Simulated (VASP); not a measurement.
A run of VASP 6.6.1 is set up as follows.

Contents of INCAR:

```
PREC = Accurate
ENCUT = 500
EDIFF = 1E-6
ISMEAR = 1
SIGMA = 0.05
LREAL = False
LASPH = True
NELM = 120
ALGO = Normal
ISIF = 2
LWAVE = False
LCHARG = False
GGA = PE
NBANDS = 14
GGA_COMPAT = False
```

Contents of KPOINTS:

```
Automatic mesh
0
Gamma
  8 8 8
```

Contents of POSCAR:

```
ZrB
1.0
    3.0217190806      0.0000000000      0.0000000000
    0.0000000000      3.0217190806      0.0000000000
    0.0000000000      0.0000000000      3.0217190806
Zr B
1 1
Direct
    0.0000000000      0.0000000000      0.0000000000
    0.5000000000      0.5000000000      0.5000000000
```

Potentials or basis: VASP PAW PBE potentials, release 64 (Zr_sv, B).

Run with:

```bash
$ cat potpaw_PBE.64/Zr_sv/POTCAR potpaw_PBE.64/B/POTCAR > POTCAR
$ mpirun -np 1 vasp_std > vasp.out
```

Question: What does it give for the pressure?

Answer: 0.1 GPa.

Question: Predict the band gap on the k mesh.

Answer: Zero (an odd number of electrons rules out a gap without spin polarisation).

Caveat: an odd number of electrons without spin polarisation forces a metal; a magnetic or distorted state may lie lower.

Run time: the PBE single point behind this (2 atoms in its input) took 7.3 s (wall time) on one MPI rank of Intel Xeon 8481C. The host was shared with other jobs, which can slow a run.
